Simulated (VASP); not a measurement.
# In3GaP4 in VASP: notebook

The runs below take In3GaP4 through single point, with PBE.

All numbers are computed with VASP 6.6.1; they aren't measurements. Logs are shortened: lines on timing, memory, paths and dates and some standing lists are left out, and cuts for length are marked.

### 1 The cell of the first run

It takes space group P-43m (No. 215, cubic). The conventional cell has a = 5.846 Å, b = 5.846 Å, c = 5.846 Å, α = 90.00°, β = 90.00°, γ = 90.00°. Within 3.4 Å of In (site symmetry -42m) lie 4 P at 2.57 Å. Ga (site symmetry -43m) has 4 P at 2.42 Å within 3.2 Å. Within 3.2 Å of P (site symmetry 3m) lie 1 Ga at 2.42 Å and 3 In at 2.57 Å.

### 2 Single point, PBE

Contents of INCAR:

```
  ALGO = Normal
  EDIFF = 1E-6
  ENCUT = 520
  GGA = PE
  ISIF = 2
  ISMEAR = 0
  LASPH = True
  LCHARG = True
  LELF = True
  LREAL = False
  LVHAR = True
  LWAVE = False
  NBANDS = 46
  NELM = 80
  PREC = Accurate
  SIGMA = 0.1
```

Contents of KPOINTS:

```
k-points
0
Gamma
  2 2 2
```

Contents of POSCAR:

```
In3GaP4
1.0
    5.8461725000      0.0000000000      0.0000000000
    0.0000000000      5.8461725000      0.0000000000
    0.0000000000      0.0000000000      5.8461725000
In Ga P
3 1 4
Direct
    0.5000000000      0.0000000000      0.5000000000
    0.5000000000      0.5000000000      0.0000000000
    0.0000000000      0.5000000000      0.5000000000
    0.0000000000      0.0000000000      0.0000000000
    0.2390280000      0.7609720000      0.7609720000
    0.2390280000      0.2390280000      0.2390280000
    0.7609720000      0.7609720000      0.2390280000
    0.7609720000      0.2390280000      0.7609720000
```

Potentials or basis: VASP PAW PBE potentials, release 64 (In_d, Ga_d, P).

On the command line:

```sh
$ cat potpaw_PBE.64/In_d/POTCAR potpaw_PBE.64/Ga_d/POTCAR potpaw_PBE.64/P/POTCAR > POTCAR
$ mpirun -np 1 vasp_std > vasp.out
```

OUTCAR:

```text
EDIFF = 1E-6
   ENCUT = 520
   GGA = PE
   ISIF = 2
   ISMEAR = 0
   LASPH = True
   LREAL = False
   NELM = 80
   PREC = Accurate

 ion  position               nearest neighbor table
   1  0.500  0.000  0.500-   5 2.57   6 2.57   7 2.57   8 2.57
   2  0.500  0.500  0.000-   5 2.57   6 2.57   7 2.57   8 2.57
   3  0.000  0.500  0.500-   5 2.57   6 2.57   7 2.57   8 2.57
   4  0.000  0.000  0.000-   5 2.42   6 2.42   7 2.42   8 2.42
   5  0.239  0.761  0.761-   4 2.42   2 2.57   3 2.57   1 2.57
   6  0.239  0.239  0.239-   4 2.42   2 2.57   3 2.57   1 2.57
   7  0.761  0.761  0.239-   4 2.42   2 2.57   3 2.57   1 2.57
   8  0.761  0.239  0.761-   4 2.42   2 2.57   3 2.57   1 2.57

  LATTYP: Found a simple cubic cell.
 ALAT       =     5.8461725000

  Lattice vectors:

 A1 = (   5.8461725000,   0.0000000000,   0.0000000000)
 A2 = (   0.0000000000,   5.8461725000,   0.0000000000)
 A3 = (   0.0000000000,   0.0000000000,   5.8461725000)

Analysis of symmetry for initial positions (statically):
=====================================================================
 Subroutine PRICEL returns:
 Original cell was already a primitive cell.

 Routine SETGRP: Setting up the symmetry group for a
 simple cubic supercell.

 Subroutine GETGRP returns: Found 24 space group operations
 (whereof 24 operations were pure point group operations)
 out of a pool of 48 trial point group operations.

The static configuration has the point symmetry T_d .

Analysis of symmetry for dynamics (positions and initial velocities):
=====================================================================
 Subroutine PRICEL returns:
 Original cell was already a primitive cell.

 Routine SETGRP: Setting up the symmetry group for a
 simple cubic supercell.

 Subroutine GETGRP returns: Found 24 space group operations
 (whereof 24 operations were pure point group operations)
 out of a pool of 48 trial point group operations.

The dynamic configuration has the point symmetry T_d .

 Subroutine INISYM returns: Found 24 space group operations
 (whereof 24 operations are pure point group operations),
 and found     1 'primitive' translations

----------------------------------------------------------------------------------------

                                     Primitive cell

  volume of cell :     199.8089

  direct lattice vectors                    reciprocal lattice vectors
     5.846172500  0.000000000  0.000000000     0.171052086  0.000000000  0.000000000
     0.000000000  5.846172500  0.000000000     0.000000000  0.171052086  0.000000000
     0.000000000  0.000000000  5.846172500     0.000000000  0.000000000  0.171052086

  length of vectors
     5.846172500  5.846172500  5.846172500     0.171052086  0.171052086  0.171052086

  position of ions in fractional coordinates (direct lattice)
     0.500000000  0.000000000  0.500000000
     0.500000000  0.500000000  0.000000000
     0.000000000  0.500000000  0.500000000
     0.000000000  0.000000000  0.000000000
     0.239028000  0.760972000  0.760972000
     0.239028000  0.239028000  0.239028000
     0.760972000  0.760972000  0.239028000
     0.760972000  0.239028000  0.760972000

  ion indices of the primitive-cell ions
   primitive index   ion index
                 1           1
                 2           2
                 3           3
                 4           4
                 5           5
                 6           6
                 7           7
                 8           8

----------------------------------------------------------------------------------------

 KPOINTS: k-points

Automatic generation of k-mesh.
 Grid dimensions read from file:
 generate k-points for:    2    2    2

 Generating k-lattice:

  Cartesian coordinates                     Fractional coordinates (reciprocal lattice)
     0.085526043  0.000000000  0.000000000     0.500000000  0.000000000  0.000000000
     0.000000000  0.085526043  0.000000000     0.000000000  0.500000000  0.000000000
     0.000000000  0.000000000  0.085526043     0.000000000  0.000000000  0.500000000

  Length of vectors
     0.085526043  0.085526043  0.085526043

  Shift w.r.t. Gamma in fractional coordinates (k-lattice)
     0.000000000  0.000000000  0.000000000

 Subroutine IBZKPT returns following result:
 ===========================================

 Found      4 irreducible k-points:

 Following reciprocal coordinates:
            Coordinates               Weight
  0.000000  0.000000  0.000000      1.000000
  0.500000  0.000000  0.000000      3.000000
  0.500000  0.500000  0.000000      3.000000
  0.500000  0.500000  0.500000      1.000000
   k-points           NKPTS =      4   k-points in BZ     NKDIM =      4   number of bands    NBANDS=     46
   number of dos      NEDOS =    301   number of ions     NIONS =      8
   total plane-waves  NPLWV = 110592
   dimension x,y,z NGX =    48 NGY =   48 NGZ =   48
   dimension x,y,z NGXF=    96 NGYF=   96 NGZF=   96
   ions per type =               3   1   4
   NGX,Y,Z   is equivalent  to a cutoff of  13.65, 13.65, 13.65 a.u.
   NGXF,Y,Z  is equivalent  to a cutoff of  27.30, 27.30, 27.30 a.u.
 SYSTEM =  unknown system
   PREC   = accura    normal or accurate (medium, high low for compatibility)
   ISTART =      0    job   : 0-new  1-cont  2-samecut
   ICHARG =      2    charge: 1-file 2-atom 10-const
   ISPIN  =      1    spin polarized calculation?
   LNONCOLLINEAR =      F non collinear calculations
   LSORBIT =      F    spin-orbit coupling
   LASPH  =      T    aspherical Exc in radial PAW
   ENCUT  =  520.0 eV  38.22 Ry    6.18 a.u.  10.87 10.87 10.87*2*pi/ulx,y,z
   NELM   =     80;   NELMIN=  2; NELMDL= -5     # of ELM steps
   EDIFF  = 0.1E-05   stopping-criterion for ELM
   LREAL  =      F    real-space projection
   EDIFFG = 0.1E-04   stopping-criterion for IOM
   NSW    =      0    number of steps for IOM
   IBRION =     -1    ionic relax: 0-MD 1-quasi-New 2-CG
   NFREE  =      0    steps in history (QN), initial steepest desc. (CG)
   ISIF   =      2    stress and relaxation
   ISYM   =      2    0-nonsym 1-usesym 2-fastsym
   POTIM  = 0.5000    time-step for ionic-motion
   TEBEG  =    0.0;   TEEND  =   0.0 temperature during run
   PSTRESS=    0.0 pullay stress
   NELECT =      72.0000    total number of electrons
   NUPDOWN=      -1.0000    fix difference up-down
   EMIN   =  10.00;   EMAX   =-10.00  energy-range for DOS
   EFERMI =   0.00;   METHOD = LEGACY
   ISMEAR =     0;   SIGMA  =   0.10  broadening in eV -4-tet -1-fermi 0-gaus
   EFERMI_NEDOS =   21; number of points for ismear=-14 and -15
   IALGO  =     38    algorithm
   IMIX   =      4    mixing-type and parameters
     AMIX     =   0.40;   BMIX     =  1.00
     AMIX_MAG =   1.60;   BMIX_MAG =  1.00
  volume/ion in A,a.u.               =      24.98       168.55
  Fermi-wavevector in a.u.,A,eV,Ry     =   1.164968  2.201471 18.465156  1.357151
  Thomas-Fermi vector in A             =   2.301500
   LORBIT       =      0    0 simple, 1 ext, 2 COOP (PROOUT), +10 PAW based schemes
   GGA     = PE    functional components
   LHFCALC =     F    Hartree Fock is set to
   AEXX    =    0.0000 exact exchange contribution
   IVDW    =     0    specifies the selected vdW correction
   LEPSILON=     F    determine dielectric tensor
   LRPA    =     F    only Hartree local field effects (RPA)
 non-spin polarized calculation
 Gauss-broadening in eV      SIGMA  =   0.10
  energy-cutoff  :      520.00
  volume of cell :      199.81
 maximum number of plane-waves:      5449
 NGX is ok and might be reduce to    48

 number of electron      71.9999970 magnetization

 Free energy of the ion-electron system (eV)
  ---------------------------------------------------
  ext. energy  EPLUGINS =         0.00000000
  ---------------------------------------------------
  free energy    TOTEN  =       -33.71491273 eV

  energy without entropy =      -33.71490942  energy(sigma->0) =      -33.71491107

 E-fermi :   4.9761     XC(G=0):  -9.1983

 val. band max:        4.6689736464   @ k =   0.0000   0.0000   0.0000
 cond. band min:       5.2656266109   @ k =   0.0000   0.0000   0.0000
 fundamental gap:      0.5966529645
 Fermi energy:         4.9760586118

 k-point     1 :       0.0000    0.0000    0.0000
  band No.  band energies     occupation
      1      -9.9209      2.00000
      2      -9.9209      2.00000
      3      -9.9209      2.00000
      4      -9.8369      2.00000
      5      -9.8369      2.00000
      6      -9.5913      2.00000
[... 38 lines left out ...]
     45       8.7161      0.00000
     46       8.7161      0.00000

 k-point     2 :       0.5000    0.0000    0.0000
  band No.  band energies     occupation
      1      -9.9170      2.00000
      2      -9.9159      2.00000
      3      -9.9159      2.00000
      4      -9.8362      2.00000
      5      -9.8356      2.00000
      6      -9.5803      2.00000
[... 38 lines left out ...]
     45      10.1255      0.00000
     46      10.1255      0.00000

 k-point     3 :       0.5000    0.5000    0.0000
  band No.  band energies     occupation
      1      -9.9165      2.00000
      2      -9.9140      2.00000
      3      -9.9140      2.00000
      4      -9.8365      2.00000
      5      -9.8350      2.00000
      6      -9.5878      2.00000
[... 38 lines left out ...]
     45      10.1118      0.00000
     46      10.1347      0.00000

 k-point     4 :       0.5000    0.5000    0.5000
  band No.  band energies     occupation
      1      -9.9160      2.00000
      2      -9.9160      2.00000
      3      -9.9160      2.00000
      4      -9.8363      2.00000
      5      -9.8363      2.00000
      6      -9.5986      2.00000
[... 38 lines left out ...]
     45       9.3161      0.00000
     46       9.6937      0.00000

------------------------ aborting loop because EDIFF is reached ----------------------------------------

  FORCE on cell =-STRESS in cart. coord.  units (eV):
  Direction    XX          YY          ZZ          XY          YZ          ZX
  --------------------------------------------------------------------------------------
  -------------------------------------------------------------------------------------
  Total        0.0541170      0.0541170      0.0541170      0.0000000      0.0000000      0.0000000
  in kB        0.4339400      0.4339400      0.4339400      0.0000000      0.0000000      0.0000000
  external PRESSURE =       0.4339400 kB  Pullay stress =       0.0000000 kB

 VOLUME and BASIS-vectors are now :
 -----------------------------------------------------------------------------
  energy-cutoff  :      520.00
  volume of cell :      199.81
      direct lattice vectors                 reciprocal lattice vectors
     5.846172500  0.000000000  0.000000000     0.171052086  0.000000000  0.000000000
     0.000000000  5.846172500  0.000000000     0.000000000  0.171052086  0.000000000
     0.000000000  0.000000000  5.846172500     0.000000000  0.000000000  0.171052086

 POSITION                                       TOTAL-FORCE (eV/Angst)
 -----------------------------------------------------------------------------------
      2.92309      0.00000      2.92309         0.000000      0.000000      0.000000
      2.92309      2.92309      0.00000         0.000000      0.000000      0.000000
      0.00000      2.92309      2.92309         0.000000     -0.000000      0.000000
      0.00000      0.00000      0.00000         0.000000      0.000000      0.000000
      1.39740      4.44877      4.44877        -0.003740      0.003740      0.003740
      1.39740      1.39740      1.39740        -0.003740     -0.003740     -0.003740
      4.44877      4.44877      1.39740         0.003740      0.003740     -0.003740
      4.44877      1.39740      4.44877         0.003740     -0.003740      0.003740
 -----------------------------------------------------------------------------------
    total drift:                               -0.000000     -0.000000     -0.000000

  FREE ENERGIE OF THE ION-ELECTRON SYSTEM (eV)
  ---------------------------------------------------
  free  energy   TOTEN  =       -33.7149127250 eV

  energy  without entropy=      -33.7149094169  energy(sigma->0) =      -33.71491107
```

Run time: 66 s. Hardware: 1 thread of AMD EPYC 9755, shared host; peak memory 0.3 GiB.

Results:

* Free energy: -33.7149 eV
* Pressure: 0.0 GPa
* Largest force: 0.006 eV/Å
* Band gap on the k mesh: 0.60 eV

Forces on the atoms (eV/Å):
```
In   0.000  0.000  0.000
In   0.000  0.000  0.000
In   0.000  0.000  0.000
Ga   0.000  0.000  0.000
P   -0.004  0.004  0.004
P   -0.004 -0.004 -0.004
P    0.004  0.004 -0.004
P    0.004 -0.004  0.004
```

Caveat: the k points lie up to 0.54 Å⁻¹ apart; semilocal functionals underestimate gaps, and a narrow one can read as zero; spin-orbit coupling is left out, which moves the levels of the heavy elements.

(Continued in part 2 of 2.)
